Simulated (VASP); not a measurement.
# ZnO (P6_3mc) in VASP: single point with PBE+D3(BJ)

Aim: the single point of ZnO with PBE+D3(BJ).

Everything below comes from runs of VASP 6.6.1. Logs are shortened: lines on timing, memory, paths and dates and some standing lists are left out, and cuts for length are marked.

### 1 The cell of the first run

Symmetry: P6_3mc, No. 186, hexagonal system. The conventional cell has a = 3.249 Å, b = 3.249 Å, c = 5.206 Å, α = 90.00°, β = 90.00°, γ = 120.00°. Zn (site symmetry 3m) has 4 O at 1.97 to 1.98 Å within 2.6 Å. O (site symmetry 3m) has 4 Zn at 1.97 to 1.98 Å within 2.6 Å.

### 2 Single point, PBE+D3(BJ)

Contents of INCAR:

```
SYSTEM = ZnO
ALGO = Normal ; EDIFF = 1E-6
ENCUT = 600 ; GGA = PE
GGA_COMPAT = .False. ; ISIF = 2
ISMEAR = 0 ; IVDW = 12
LASPH = .True. ; LCHARG = .False.
LREAL = .False. ; LWAVE = .False.
NBANDS = 26 ; NELM = 120
PREC = Accurate ; SIGMA = 0.01
```

Contents of KPOINTS:

```
k-points
0
Gamma
  5 5 3
  0 0 0
```

Contents of POSCAR:

```
ZnO
1.0
    3.2493080000      0.0000000000      0.0000000000
   -1.6246540000      2.8139830000      0.0000000000
    0.0000000000      0.0000000000      5.2057090000
Zn O
2 2
Direct
    0.3333333333      0.6666666667      0.5000000000
    0.6666666667      0.3333333333      0.0000000000
    0.6666666667      0.3333333333      0.3790100000
    0.3333333333      0.6666666667      0.8790100000
```

Potentials or basis: VASP PAW PBE potentials, release 64 (Zn, O).

On the command line:

```
$ cat potpaw_PBE.64/Zn/POTCAR potpaw_PBE.64/O/POTCAR > POTCAR
$ mpirun -np 1 vasp_std > vasp.out
```

OUTCAR:

```text
SYSTEM = ZnO
   EDIFF = 1E-6
   ENCUT = 600
   GGA = PE
   ISIF = 2
   ISMEAR = 0
   IVDW = 12
   LASPH = .True.
   LREAL = .False.
   NELM = 120
   PREC = Accurate
 IVDW          = 12

 ion  position               nearest neighbor table
   1  0.333  0.667  0.500-   4 1.97   3 1.98   3 1.98   3 1.98
   2  0.667  0.333  0.000-   3 1.97   4 1.98   4 1.98   4 1.98
   3  0.667  0.333  0.379-   2 1.97   1 1.98   1 1.98   1 1.98
   4  0.333  0.667  0.879-   1 1.97   2 1.98   2 1.98   2 1.98

  LATTYP: Found a hexagonal cell.
 ALAT       =     3.2493080000
 C/A-ratio  =     1.6020977390

  Lattice vectors:

 A1 = (   3.2493080000,   0.0000000000,   0.0000000000)
 A2 = (  -1.6246540000,   2.8139830000,   0.0000000000)
 A3 = (   0.0000000000,   0.0000000000,   5.2057090000)

Analysis of symmetry for initial positions (statically):
=====================================================================
 Subroutine PRICEL returns:
 Original cell was already a primitive cell.

 Routine SETGRP: Setting up the symmetry group for a
 hexagonal supercell.

 Subroutine GETGRP returns: Found 12 space group operations
 (whereof  6 operations were pure point group operations)
 out of a pool of 24 trial point group operations.

The static configuration has the point symmetry C_3v.
 The point group associated with its full space group is C_6v.

Analysis of symmetry for dynamics (positions and initial velocities):
=====================================================================
 Subroutine PRICEL returns:
 Original cell was already a primitive cell.

 Routine SETGRP: Setting up the symmetry group for a
 hexagonal supercell.

 Subroutine GETGRP returns: Found 12 space group operations
 (whereof  6 operations were pure point group operations)
 out of a pool of 24 trial point group operations.

The dynamic configuration has the point symmetry C_3v.
 The point group associated with its full space group is C_6v.

 Subroutine INISYM returns: Found 12 space group operations
 (whereof  6 operations are pure point group operations),
 and found     1 'primitive' translations

----------------------------------------------------------------------------------------

                                     Primitive cell

  volume of cell :      47.5984

  direct lattice vectors                    reciprocal lattice vectors
[... 75 lines left out ...]
   NELM   =    120;   NELMIN=  2; NELMDL= -5     # of ELM steps
   EDIFF  = 0.1E-05   stopping-criterion for ELM
   LREAL  =      F    real-space projection
   EDIFFG = 0.1E-04   stopping-criterion for IOM
   NSW    =      0    number of steps for IOM
   IBRION =     -1    ionic relax: 0-MD 1-quasi-New 2-CG
   NFREE  =      0    steps in history (QN), initial steepest desc. (CG)
   ISIF   =      2    stress and relaxation
   ISYM   =      2    0-nonsym 1-usesym 2-fastsym
   POTIM  = 0.5000    time-step for ionic-motion
   TEBEG  =    0.0;   TEEND  =   0.0 temperature during run
   PSTRESS=    0.0 pullay stress
   NELECT =      36.0000    total number of electrons
   NUPDOWN=      -1.0000    fix difference up-down
   EMIN   =  10.00;   EMAX   =-10.00  energy-range for DOS
   EFERMI =   0.00;   METHOD = LEGACY
   ISMEAR =     0;   SIGMA  =   0.01  broadening in eV -4-tet -1-fermi 0-gaus
   EFERMI_NEDOS =   21; number of points for ismear=-14 and -15
   IALGO  =     38    algorithm
   IMIX   =      4    mixing-type and parameters
     AMIX     =   0.40;   BMIX     =  1.00
     AMIX_MAG =   1.60;   BMIX_MAG =  1.00
  volume/ion in A,a.u.               =      11.90        80.30
  Fermi-wavevector in a.u.,A,eV,Ry     =   1.491574  2.818667 30.270162  2.224794
  Thomas-Fermi vector in A             =   2.604212
   LORBIT       =      0    0 simple, 1 ext, 2 COOP (PROOUT), +10 PAW based schemes
   GGA     = PE    functional components
   LHFCALC =     F    Hartree Fock is set to
   AEXX    =    0.0000 exact exchange contribution
   IVDW    =    12    specifies the selected vdW correction
   LEPSILON=     F    determine dielectric tensor
   LRPA    =     F    only Hartree local field effects (RPA)
 non-spin polarized calculation
 Gauss-broadening in eV      SIGMA  =   0.01
  energy-cutoff  :      600.00
  volume of cell :       47.60
 maximum number of plane-waves:      1605
 NGX is ok and might be reduce to    28

 number of electron      36.0000008 magnetization

 Free energy of the ion-electron system (eV)
  ---------------------------------------------------
  ext. energy  EPLUGINS =         0.00000000
  ---------------------------------------------------
  free energy    TOTEN  =       -17.81857897 eV

  energy without entropy =      -17.81857897  energy(sigma->0) =      -17.81857897

 E-fermi :   1.2721     XC(G=0): -10.9093

 val. band max:        1.2048718751   @ k =   0.0000   0.0000   0.0000
 cond. band min:       1.9927771885   @ k =   0.0000   0.0000   0.0000
 fundamental gap:      0.7879053135
 Fermi energy:         1.2720684527

 k-point     1 :       0.0000    0.0000    0.0000
  band No.  band energies     occupation
      1     -16.8834      2.00000
      2     -16.1517      2.00000
      3      -4.4848      2.00000
      4      -4.4848      2.00000
      5      -4.4458      2.00000
      6      -4.4236      2.00000
[... 279 lines left out ...]
     25      15.0546      0.00000
     26      15.7250      0.00000

------------------------ aborting loop because EDIFF is reached ----------------------------------------

 Edisp (eV)   -0.89685

 E8    (eV) :    -0.3383

  FORCE on cell =-STRESS in cart. coord.  units (eV):
  Direction    XX          YY          ZZ          XY          YZ          ZX
  --------------------------------------------------------------------------------------
  -------------------------------------------------------------------------------------
  Total       0.63954     0.63954     1.15534     0.00000     0.00000     0.00000
  in kB      21.52725    21.52724    38.88899     0.00000     0.00000     0.00000
  external pressure =       27.31 kB  Pullay stress =        0.00 kB

 VOLUME and BASIS-vectors are now :
 -----------------------------------------------------------------------------
  energy-cutoff  :      600.00
  volume of cell :       47.60
      direct lattice vectors                 reciprocal lattice vectors
     3.249308000  0.000000000  0.000000000     0.307757836  0.177684087  0.000000000
    -1.624654000  2.813983000  0.000000000     0.000000000  0.355368174  0.000000000
     0.000000000  0.000000000  5.205709000     0.000000000  0.000000000  0.192096792

 POSITION                                       TOTAL-FORCE (eV/Angst)
 -----------------------------------------------------------------------------------
     -0.00000      1.87599      2.60285         0.000000      0.000000     -0.072237
      1.62465      0.93799      0.00000        -0.000000      0.000000     -0.072237
      1.62465      0.93799      1.97302         0.000000      0.000000      0.072237
     -0.00000      1.87599      4.57587        -0.000000     -0.000000      0.072237
 -----------------------------------------------------------------------------------
    total drift:                                0.000000      0.000000     -0.001365

  FREE ENERGIE OF THE ION-ELECTRON SYSTEM (eV)
  ---------------------------------------------------
  free  energy   TOTEN  =       -18.7154299905 eV

  energy  without entropy=      -18.7154299905  energy(sigma->0) =      -18.71542999
```

stdout:

```text
POSCAR found type information on POSCAR ZnO
 POSCAR found :  2 types and       4 ions
 scaLAPACK will be used
 LDA part: xc-table for (Slater+PW92), standard interpolation
 POSCAR, INCAR and KPOINTS ok, starting setup
 FFT: planning ... GRIDC
 FFT: planning ... GRID_SOFT
 FFT: planning ... GRID
 WAVECAR not read
 entering main loop
```

It took 15 s on 1 thread of Intel Xeon 8481C, shared host; peak memory 0.18 GiB.

Results:

- Free energy: -18.7154 eV
- Pressure: 2.7 GPa
- Largest force: 0.072 eV/Å
- Band gap on the k mesh: 0.79 eV
- Dispersion energy per atom: -0.224 eV

Forces on the atoms (eV/Å):
```
Zn   0.000  0.000 -0.072
Zn   0.000  0.000 -0.072
O    0.000  0.000  0.072
O    0.000  0.000  0.072
```

Caveat: the k points lie up to 0.45 Å⁻¹ apart; three body term missing; semilocal functionals underestimate gaps, and a narrow one can read as zero.
